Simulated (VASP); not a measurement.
# Te5Mo: single point with PBE

The system is Te5Mo.

```
CELL_PARAMETERS angstrom
7.56483 0.00000 0.00000
0.00000 7.56483 0.00000
0.00000 0.00000 3.43712
ATOMIC_POSITIONS crystal
Te 0.29441 0.00000 0.50000
Te 0.70559 0.00000 0.50000
Te 0.00000 0.29441 0.50000
Te 0.00000 0.70559 0.50000
Te 0.50000 0.50000 0.50000
Mo 0.00000 0.00000 0.00000
```

The cell was generated, and may not be a known phase.

| Item | Value |
| --- | --- |
| Program | VASP 6.6.1 |
| Task | single point |
| Functional | PBE |
| Potentials or basis | VASP PAW PBE potentials, release 64 (Te, Mo_sv) |
| Cutoff | 520 eV |
| k mesh | 2 × 2 × 6 |
| Occupations | gaussian, width 0.1 eV |
| Spin | collinear spin |
| Starting moments | [0.0, 0.0, 0.0, 0.0, 0.0, 1.0] μB |

- Pressure: 0.1 GPa
- Largest force: 0.017 eV/Å
- Band gap on the k mesh: zero (filled and empty bands overlap)
- Net moment: 0.01 μB per cell
- Valence electrons inside the program's atomic spheres: Te 3.32, 3.19 (each value once); Mo 12.39

Forces in eV/Å, atoms in the order of the input:
```
Te   0.017  0.000  0.000
Te  -0.017  0.000  0.000
Te   0.000  0.017  0.000
Te   0.000 -0.017  0.000
Te   0.000  0.000  0.000
Mo   0.000  0.000  0.000
```

Stress tensor (GPa, compression positive):
```
 0.15  0.00  0.00
 0.00  0.15  0.00
 0.00  0.00 -0.09
```

Levels at points of the mesh, in eV from the Fermi level:
Spin up:
```tsv
k point	band 18	band 19	band 20	band 21	band 22	band 23	band 24	band 25	band 26	band 27
(0.00, 0.00, 0.00)	-1.48	-1.48	-0.26	0.51	0.55	0.55	0.96	1.20	1.97	2.20
(0.50, 0.00, 0.00)	-1.77	-1.62	-0.96	-0.05	0.15	0.33	0.79	1.68	1.90	2.56
(0.50, 0.50, 0.00)	-1.20	-0.92	-0.82	-0.26	-0.26	0.10	0.27	1.93	2.06	2.51
(0.00, 0.00, 0.50)	-2.89	-1.83	-1.83	-1.09	-1.08	0.44	0.66	0.66	0.74	1.90
(0.50, 0.00, 0.50)	-2.79	-1.11	-1.09	-0.42	-0.27	-0.26	0.58	1.11	1.12	1.31
(0.50, 0.50, 0.50)	-2.13	-1.09	-0.99	-0.99	0.22	0.39	0.39	0.99	1.67	2.46
```
Spin down:
```tsv
k point	band 19	band 20	band 21	band 22	band 23	band 24	band 25	band 26
(0.00, 0.00, 0.00)	-1.48	-0.26	0.52	0.55	0.55	0.96	1.20	1.97
(0.50, 0.00, 0.00)	-1.62	-0.95	-0.05	0.15	0.33	0.80	1.68	1.90
(0.50, 0.50, 0.00)	-0.92	-0.82	-0.26	-0.26	0.11	0.27	1.94	2.06
(0.00, 0.00, 0.50)	-1.83	-1.83	-1.08	-1.08	0.44	0.66	0.66	0.74
(0.50, 0.00, 0.50)	-1.10	-1.09	-0.42	-0.27	-0.26	0.58	1.11	1.12
(0.50, 0.50, 0.50)	-1.08	-0.99	-0.99	0.22	0.39	0.39	1.00	1.67
```

It took 4.6 min on 1 thread of Oxide Virtual Turin-like Processor (shared host), peak memory 0.37 GiB.

Caveat: the k points lie up to 0.42 Å⁻¹ apart, too coarse for converged energies and pressures of a metal; spin-orbit coupling is left out, which moves the levels of the heavy elements.
